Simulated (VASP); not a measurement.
# CdHg2Se3 in VASP: settings compared

CdHg2Se3 is run at these levels: PBE, LDA; tasks: single point.

All numbers are computed with VASP 6.6.1; they aren't measurements. Logs are shortened: lines on timing, memory, paths and dates and some standing lists are left out, and cuts for length are marked.

### 1 The cell of the first run

The typed cell holds 12 atoms: a = 4.419 Å, b = 7.641 Å, c = 10.795 Å, α = 90.09°, β = 90.04°, γ = 89.97°.

### 2 Single point, PBE

Input file INCAR:

```
SYSTEM = CdHg2Se3
  PREC = Accurate
  ENCUT = 520
  EDIFF = 1E-6
  ISMEAR = 0
  SIGMA = 0.2
  LREAL = .FALSE.
  LASPH = .TRUE.
  NELM = 100
  ALGO = Normal
  ISIF = 2
  LWAVE = .FALSE.
  LCHARG = .FALSE.
  GGA = PE
  NBANDS = 66
```

Input file KPOINTS:

```
regular mesh
0
G
  6 4 2
  0 0 0
```

Input file POSCAR:

```
CdHg2Se3
1.0
    2.2085301849     -3.8273929777      0.0015300284
   -6.6161324786     -3.8223255078      0.0062652327
    0.0056678680      0.0072039510    -10.7951462512
Cd Hg Se
2 4 6
Direct
    0.0003478859      0.0002387093      0.9993790413
    0.5001731693      0.5009611117      0.9991379855
   -0.0017042086      0.6652612970      0.3324704596
    0.4996139002      0.1653279564      0.3323998633
    0.4994961602      0.8341827328      0.6670202604
    0.0021100306      0.3338102189      0.6681343428
   -0.0003601537     -0.0010368449      0.2484349941
    0.4986453028      0.4989845736      0.2482765589
   -0.0003056461      0.6669018364      0.5833171659
    0.5014347557      0.1675685539      0.5832487942
    0.5002905874      0.8339946298      0.9187723837
    0.0002582161      0.3338052249      0.9194081503
```

Potentials or basis: VASP PAW PBE potentials, release 64 (Cd, Hg, Se).

Run with:

```
$ cat potpaw_PBE.64/Cd/POTCAR potpaw_PBE.64/Hg/POTCAR potpaw_PBE.64/Se/POTCAR > POTCAR
$ mpirun -np 1 vasp_std > vasp.out
```

OUTCAR:

```text
SYSTEM = CdHg2Se3
   PREC = Accurate
   ENCUT = 520
   EDIFF = 1E-6
   ISMEAR = 0
   LREAL = .FALSE.
   LASPH = .TRUE.
   NELM = 100
   ISIF = 2
   GGA = PE

 ion  position               nearest neighbor table
   1  0.000  0.000  0.999-   7 2.69  11 2.69  12 2.69  11 2.69
   2  0.500  0.501  0.999-   8 2.69  11 2.69  12 2.69  12 2.69
   3  0.998  0.665  0.332-   8 2.70   8 2.71   7 2.71   9 2.71
   4  0.500  0.165  0.332-   7 2.70   7 2.70   8 2.71  10 2.71
   5  0.499  0.834  0.667-  10 2.70   9 2.71   9 2.71  11 2.72
   6  0.002  0.334  0.668-  10 2.71   9 2.71  10 2.71  12 2.71
   7  1.000  0.999  0.248-   1 2.69   4 2.70   4 2.70   3 2.71
   8  0.499  0.499  0.248-   2 2.69   3 2.70   3 2.71   4 2.71
   9  1.000  0.667  0.583-   6 2.71   5 2.71   5 2.71   3 2.71
  10  0.501  0.168  0.583-   5 2.70   6 2.71   4 2.71   6 2.71
  11  0.500  0.834  0.919-   2 2.69   1 2.69   1 2.69   5 2.72
  12  0.000  0.334  0.919-   1 2.69   2 2.69   2 2.69   6 2.71

  LATTYP: Found a triclinic cell.
 ALAT       =     8.8286585421
 B/A-ratio  =     2.1176425112
 C/A-ratio  =     0.5005160196
 COS(alpha) =     0.0000444790
 COS(beta)  =     0.5009677455
 COS(gamma) =     0.7066386775

  Lattice vectors:

 A1 = (  -4.4076022937,  -7.6497184855,   0.0077952611)
 A2 = ( -13.2265970892,  -7.6374470646, -10.7826157858)
 A3 = (   2.2085301849,  -3.8273929777,   0.0015300284)

Analysis of symmetry for initial positions (statically):
=====================================================================
 Subroutine PRICEL returns:
 Original cell was already a primitive cell.

 Routine SETGRP: Setting up the symmetry group for a
 triclinic supercell.

 Subroutine GETGRP returns: Found  1 space group operations
 (whereof  1 operations were pure point group operations)
 out of a pool of  2 trial point group operations.

The static configuration has the point symmetry C_1 .

Analysis of symmetry for dynamics (positions and initial velocities):
=====================================================================
 Subroutine PRICEL returns:
 Original cell was already a primitive cell.

 Routine SETGRP: Setting up the symmetry group for a
 triclinic supercell.

 Subroutine GETGRP returns: Found  1 space group operations
 (whereof  1 operations were pure point group operations)
 out of a pool of  2 trial point group operations.

The dynamic configuration has the point symmetry C_1 .

 Subroutine INISYM returns: Found  1 space group operations
 (whereof  1 operations are pure point group operations),
 and found     1 'primitive' translations

[... 131 lines left out ...]
   IALGO  =     38    algorithm
   IMIX   =      4    mixing-type and parameters
     AMIX     =   0.40;   BMIX     =  1.00
     AMIX_MAG =   1.60;   BMIX_MAG =  1.00
  volume/ion in A,a.u.               =      30.37       204.97
  Fermi-wavevector in a.u.,A,eV,Ry     =   1.091409  2.062464 16.206906  1.191174
  Thomas-Fermi vector in A             =   2.227654
   LORBIT       =      0    0 simple, 1 ext, 2 COOP (PROOUT), +10 PAW based schemes
   GGA     = PE    functional components
   LHFCALC =     F    Hartree Fock is set to
   AEXX    =    0.0000 exact exchange contribution
   IVDW    =     0    specifies the selected vdW correction
   LEPSILON=     F    determine dielectric tensor
   LRPA    =     F    only Hartree local field effects (RPA)
 non-spin polarized calculation
 Gauss-broadening in eV      SIGMA  =   0.20
  energy-cutoff  :      520.00
  volume of cell :      364.49
 maximum number of plane-waves:      9868
 NGX is ok and might be reduce to    36

 number of electron     107.9999996 magnetization

 Free energy of the ion-electron system (eV)
  ---------------------------------------------------
  ext. energy  EPLUGINS =         0.00000000
  ---------------------------------------------------
  free energy    TOTEN  =       -27.32416497 eV

  energy without entropy =      -27.31394006  energy(sigma->0) =      -27.31905252

 E-fermi :   0.9551     XC(G=0):  -8.6412

 val. band max:        0.8452192984   @ k =   0.0000   0.0000   0.0000
 cond. band min:       1.6077971158   @ k =  -0.0000   0.2500   0.0000
 fundamental gap:      0.7625778174
 Fermi energy:         0.9551335089

 k-point     1 :       0.0000    0.0000    0.0000
  band No.  band energies     occupation
      1     -11.9072      2.00000
      2     -11.6599      2.00000
      3     -11.5451      2.00000
      4     -11.5332      2.00000
      5     -11.4725      2.00000
      6     -11.3724      2.00000
[... 1645 lines left out ...]
     65       6.2367      0.00000
     66       6.2636      0.00000

 [... further k-points ...]

------------------------ aborting loop because EDIFF is reached ----------------------------------------

  FORCE on cell =-STRESS in cart. coord.  units (eV):
  Direction    XX          YY          ZZ          XY          YZ          ZX
  --------------------------------------------------------------------------------------
  -------------------------------------------------------------------------------------
  Total        0.4796645      0.4407503      0.4141075      0.0047953      0.0146117      0.0097684
  in kB        2.1084471      1.9373932      1.8202802      0.0210787      0.0642281      0.0429385
  external PRESSURE =       1.9553735 kB  Pullay stress =       0.0000000 kB

 VOLUME and BASIS-vectors are now :
 -----------------------------------------------------------------------------
  energy-cutoff  :      520.00
  volume of cell :      364.49
      direct lattice vectors                 reciprocal lattice vectors
     2.208530185 -3.827392978  0.001530028     0.113206218 -0.195950811 -0.000071327
    -6.616132479 -3.822325508  0.006265233    -0.113356396 -0.065410367 -0.000103167
     0.005667868  0.007203951-10.795146251    -0.000049744 -0.000065735 -0.092634294

 POSITION                                       TOTAL-FORCE (eV/Angst)
 -----------------------------------------------------------------------------------
      0.00485      0.00496    -10.78844         0.000540      0.001119      0.015666
     -2.20411     -3.82200    -10.78194         0.003652      0.001451      0.010547
     -2.19481     -6.36132     -3.58337        -0.000373     -0.001623     -0.005080
      0.01146     -2.54176     -3.58650        -0.005922     -0.002979     -0.003785
     -4.41213     -5.09548     -7.19459         0.000214      0.000196     -0.014660
     -2.20009     -1.27919     -7.21051        -0.001162      0.003799     -0.009538
     -4.40013     -7.64259     -2.67410         0.000810     -0.000512     -0.005237
     -2.19867     -3.81400     -2.67629        -0.001391     -0.004061     -0.005006
     -2.20115     -6.37114     -6.29129        -0.001528     -0.002260      0.013627
      0.00208     -2.55549     -6.29444         0.005627      0.003026      0.011014
     -4.40770     -5.09599     -9.91229        -0.000879     -0.000081     -0.004271
     -2.20272     -1.27028     -9.92305         0.000413      0.001926     -0.003278
 -----------------------------------------------------------------------------------
    total drift:                               -0.000482     -0.000257      0.000775

  FREE ENERGIE OF THE ION-ELECTRON SYSTEM (eV)
  ---------------------------------------------------
  free  energy   TOTEN  =       -27.3241649707 eV

  energy  without entropy=      -27.3139400610  energy(sigma->0) =      -27.31905252
```

OSZICAR:

```text
N       E                     dE             d eps       ncg     rms          rms(c)
DAV:   1     0.786179681228E+03    0.78618E+03   -0.49812E+04  3704   0.146E+03
DAV:   2     0.274870336789E+02   -0.75869E+03   -0.73224E+03  4064   0.348E+02
DAV:   3    -0.283974871070E+02   -0.55885E+02   -0.55287E+02  4322   0.892E+01
DAV:   4    -0.293022749360E+02   -0.90479E+00   -0.90195E+00  4160   0.106E+01
DAV:   5    -0.293139836120E+02   -0.11709E-01   -0.11703E-01  4238   0.110E+00    0.152E+01
DAV:   6    -0.273468420480E+02    0.19671E+01   -0.43548E+00  4522   0.139E+01    0.121E+01
DAV:   7    -0.273515564884E+02   -0.47144E-02   -0.21556E+00  3954   0.481E+00    0.468E+00
DAV:   8    -0.273263274681E+02    0.25229E-01   -0.34624E-01  3966   0.360E+00    0.928E-01
DAV:   9    -0.273238303180E+02    0.24972E-02   -0.46541E-02  3988   0.157E+00    0.323E-01
DAV:  10    -0.273239782136E+02   -0.14790E-03   -0.24679E-03  4056   0.302E-01    0.103E-01
DAV:  11    -0.273242429755E+02   -0.26476E-03   -0.13412E-03  4136   0.183E-01    0.502E-02
DAV:  12    -0.273241503339E+02    0.92642E-04   -0.45840E-04  4384   0.129E-01    0.250E-02
DAV:  13    -0.273241621973E+02   -0.11863E-04   -0.75462E-05  3878   0.254E-02    0.848E-03
DAV:  14    -0.273241644601E+02   -0.22628E-05   -0.85829E-06  3656   0.141E-02    0.222E-03
DAV:  15    -0.273241649707E+02   -0.51061E-06   -0.15878E-06  3002   0.415E-03
   1 F= -.27324165E+02 E0= -.27319053E+02  d E =-.102249E-01
```

Wall time 20 min (1 thread of Intel Xeon 8481C, shared host); peak memory 0.79 GiB.

Results:

```yaml
Free_energy: -27.3242 eV
Pressure: 0.2 GPa
Largest_force: 0.016 eV/Å
Band_gap_on_the_k_mesh: zero (filled and empty bands touch)
```

Forces in eV/Å, atoms in the order of the input:
```
Cd   0.001  0.001  0.016
Cd   0.004  0.001  0.011
Hg   0.000 -0.002 -0.005
Hg  -0.006 -0.003 -0.004
Hg   0.000  0.000 -0.015
Hg  -0.001  0.004 -0.010
Se   0.001 -0.001 -0.005
Se  -0.001 -0.004 -0.005
Se  -0.002 -0.002  0.014
Se   0.006  0.003  0.011
Se  -0.001  0.000 -0.004
Se   0.000  0.002 -0.003
```

Caveat: semilocal functionals underestimate gaps, and a narrow one can read as zero; spin-orbit coupling is left out, which moves the levels of the heavy elements.

### 3 Single point, LDA

Input file INCAR:

```
PREC = Accurate ; ENCUT = 500
EDIFF = 1E-6 ; ISMEAR = 0
SIGMA = 0.1 ; LREAL = False
LASPH = True ; NELM = 120
ALGO = Normal ; ISIF = 2
LWAVE = False ; LCHARG = True
GGA = CA ; LELF = True
LVHAR = True ; NBANDS = 36
GGA_COMPAT = False
```

Input file KPOINTS:

```
regular mesh
0
Gamma
  12 12 4
```

Input file POSCAR:

```
CdHg2Se3
1.0
    4.4141377092      0.0000000289      0.0000000000
   -2.2070688796      3.8227553776      0.0000000000
    0.0000000000      0.0000000000     10.7938969000
Cd Hg Se
1 2 3
Direct
    0.0000000000      0.0000000000      0.0009010000
    0.6666666667      0.3333333333      0.6675690000
    0.3333333333      0.6666666667      0.3322190000
    0.0000000000      0.0000000000      0.7516690000
    0.6666666667      0.3333333333      0.4168310000
    0.3333333333      0.6666666667      0.0808110000
```

Potentials or basis: VASP PAW LDA potentials, release 64 (Cd, Hg, Se).

Run with:

```
$ cat potpaw_LDA.64/Cd/POTCAR potpaw_LDA.64/Hg/POTCAR potpaw_LDA.64/Se/POTCAR > POTCAR
$ mpirun -np 1 vasp_std > vasp.out
```

Run time: 6.8 min. Hardware: 1 thread of Oxide Virtual Turin-like, shared host; peak memory 0.47 GiB.

The run converged. Its results:

| Quantity | Value |
| --- | --- |
| Free energy | -17.5357 eV |
| Pressure | -4.0 GPa |
| Largest force | 0.020 eV/Å |
| Band gap on the k mesh | zero (filled and empty bands touch) |

Forces on the atoms (eV/Å):
```
Cd   0.000  0.000 -0.010
Hg   0.000  0.000  0.002
Hg   0.000  0.000  0.006
Se   0.000  0.000 -0.015
Se   0.000  0.000 -0.004
Se   0.000  0.000  0.020
```

Levels at points of the mesh, in eV from the Fermi level:
| k point | band 24 | band 25 | band 26 | band 27 | band 28 | band 29 | band 30 | band 31 |
| --- | --- | --- | --- | --- | --- | --- | --- | --- |
| (0.00, 0.00, 0.00) | -0.61 | -0.61 | -0.10 | -0.07 | -0.07 | 1.04 | 1.50 | 5.46 |
| (0.50, 0.00, 0.00) | -1.79 | -1.64 | -1.27 | -1.12 | 2.04 | 2.28 | 2.87 | 3.00 |
| (0.00, 0.00, 0.50) | -0.41 | -0.41 | -0.20 | -0.20 | 0.67 | 0.84 | 1.44 | 5.01 |
| (0.50, 0.00, 0.50) | -1.81 | -1.69 | -0.88 | -0.88 | 1.18 | 2.73 | 3.00 | 3.74 |

Caveat: the cell stands under tension; semilocal functionals underestimate gaps, and a narrow one can read as zero; spin-orbit coupling is left out, which moves the levels of the heavy elements.

### 4 Single point, PBE

Input file INCAR:

```
SYSTEM = CdHg2Se3
  ALGO = Normal
  EDIFF = 1E-6
  ENCUT = 500
  GGA = PE
  GGA_COMPAT = .False.
  ISIF = 2
  ISMEAR = 0
  LASPH = .True.
  LCHARG = .False.
  LREAL = .False.
  LWAVE = .False.
  NBANDS = 36
  NELM = 120
  PREC = Accurate
  SIGMA = 0.1
```

Input file KPOINTS:

```
k-points
0
Gamma
  12 12 4
  0 0 0
```

POSCAR is that of step 3.

Potentials or basis: VASP PAW PBE potentials, release 64 (Cd, Hg, Se).

Run with:

```
$ cat potpaw_PBE.64/Cd/POTCAR potpaw_PBE.64/Hg/POTCAR potpaw_PBE.64/Se/POTCAR > POTCAR
$ mpirun -np 1 vasp_std > vasp.out
```

It took 7 min on 1 thread of Oxide Virtual Turin-like, shared host; peak memory 0.5 GiB.

The run converged. Its results:

| Property | Result |
| --- | --- |
| Free energy | -13.6642 eV |
| Pressure | 0.2 GPa |
| Band gap on the k mesh | zero (filled and empty bands touch) |

Forces in eV/Å, atoms in the order of the input:
```
Cd   0.000  0.000  0.002
Hg   0.000  0.000  0.000
Hg   0.000  0.000  0.000
Se   0.000  0.000 -0.001
Se   0.000  0.000 -0.002
Se   0.000  0.000  0.000
```

Levels at points of the mesh, in eV from the Fermi level:
```tsv
k point	band 23	band 24	band 25	band 26	band 27	band 28	band 29	band 30	band 31	band 32
(0.00, 0.00, 0.00)	-0.68	-0.60	-0.60	-0.10	-0.07	-0.07	1.16	1.68	5.58	5.58
(0.50, 0.00, 0.00)	-1.98	-1.75	-1.60	-1.25	-1.10	2.14	2.38	3.06	3.16	5.28
(0.00, 0.00, 0.50)	-0.94	-0.41	-0.41	-0.19	-0.19	0.76	0.95	1.61	5.17	5.28
(0.50, 0.00, 0.50)	-2.13	-1.80	-1.66	-0.87	-0.87	1.32	2.82	3.15	3.91	4.00
```

Caveat: semilocal functionals underestimate gaps, and a narrow one can read as zero; spin-orbit coupling is left out, which moves the levels of the heavy elements.

### 5 Single point, PBE

Input file INCAR:

```
SYSTEM = CdHg2Se3
  PREC = Accurate
  ENCUT = 500
  EDIFF = 1E-6
  ISMEAR = -1
  SIGMA = 0.15
  LREAL = .False.
  LASPH = .True.
  NELM = 120
  ALGO = Normal
  ISIF = 2
  LWAVE = .False.
  LCHARG = .False.
  GGA = PE
  NBANDS = 36
  GGA_COMPAT = .False.
```

Input file KPOINTS:

```
regular mesh
0
Gamma
  12 12 4
  0 0 0
```

Input file POSCAR:

```
CdHg2Se3
1.0
    4.4150780944      0.0000000289      0.0000000000
   -2.2075390722      3.8235697750      0.0000000000
    0.0000000000      0.0000000000     10.7959531412
Cd Hg Se
1 2 3
Direct
    0.0000000000      0.0000000000      0.0009224213
    0.6666666667      0.3333333333      0.6675835660
    0.3333333333      0.6666666667      0.3322312966
    0.0000000000      0.0000000000      0.7516649292
    0.6666666667      0.3333333333      0.4168026975
    0.3333333333      0.6666666667      0.0807950894
```

Run with:

```
$ cat potpaw_PBE.64/Cd/POTCAR potpaw_PBE.64/Hg/POTCAR potpaw_PBE.64/Se/POTCAR > POTCAR
$ mpirun -np 1 vasp_std > vasp.out
```

Run time: 7.4 min. Hardware: 1 thread of Oxide Virtual Turin-like, shared host; peak memory 0.5 GiB.

Results (log left out):

| Quantity | Value |
| --- | --- |
| Free energy | -13.6702 eV |
| Pressure | 0.2 GPa |
| Band gap on the k mesh | zero (filled and empty bands touch) |

Levels at points of the mesh, in eV from the Fermi level:
| k point | band 23 | band 24 | band 25 | band 26 | band 27 | band 28 | band 29 | band 30 | band 31 | band 32 |
| --- | --- | --- | --- | --- | --- | --- | --- | --- | --- | --- |
| (0.00, 0.00, 0.00) | -0.96 | -0.88 | -0.88 | -0.38 | -0.35 | -0.35 | 0.88 | 1.40 | 5.30 | 5.30 |
| (0.50, 0.00, 0.00) | -2.25 | -2.02 | -1.87 | -1.53 | -1.38 | 1.86 | 2.11 | 2.79 | 2.88 | 5.00 |
| (0.00, 0.00, 0.50) | -1.22 | -0.68 | -0.68 | -0.47 | -0.47 | 0.48 | 0.67 | 1.34 | 4.89 | 5.00 |
| (0.50, 0.00, 0.50) | -2.41 | -2.07 | -1.94 | -1.15 | -1.15 | 1.05 | 2.54 | 2.88 | 3.64 | 3.72 |

Caveat: semilocal functionals underestimate gaps, and a narrow one can read as zero; spin-orbit coupling is left out, which moves the levels of the heavy elements.

### 6 Overview

| level | potentials or basis | cell | k mesh | cutoff (eV) | smearing | gap on the mesh (eV) | pressure (GPa) | largest force (eV/Å) |
| --- | --- | --- | --- | --- | --- | --- | --- | --- |
| PBE | VASP PAW PBE potentials, release 64 (Cd, Hg, Se) | a = 4.419, b = 7.641, c = 10.795 Å, angles 90.1, 90.0, 90.0°, 12 atoms, atomic positions A | 6 × 4 × 2 | 520 | gaussian 0.2 eV | none | 0.2 | 0.02 |
| LDA | VASP PAW LDA potentials, release 64 (Cd, Hg, Se) | a = 4.414, b = 4.414, c = 10.794 Å, angles 90.0, 90.0, 120.0°, 6 atoms, atomic positions B | 12 × 12 × 4 | 500 | gaussian 0.1 eV | none | -4.0 | 0.02 |
| PBE | VASP PAW PBE potentials, release 64 (Cd, Hg, Se) | a = 4.414, b = 4.414, c = 10.794 Å, angles 90.0, 90.0, 120.0°, 6 atoms, atomic positions B | 12 × 12 × 4 | 500 | gaussian 0.1 eV | none | 0.2 | - |
| PBE | VASP PAW PBE potentials, release 64 (Cd, Hg, Se) | a = 4.415, b = 4.415, c = 10.796 Å, angles 90.0, 90.0, 120.0°, 6 atoms, atomic positions B | 12 × 12 × 4 | 500 | fermi-dirac 0.15 eV | none | 0.2 | - |

Alike in all rows: task single point; no spin polarisation.

Caveats: semilocal functionals underestimate gaps, and a narrow one can read as zero; spin-orbit coupling is left out, which moves the levels of the heavy elements; the cell stands under tension (at least some runs).

Absolute energies hang on the potentials; compare differences alone.

The gap in the log of VASP goes by the Fermi energy; the results here count the filled bands.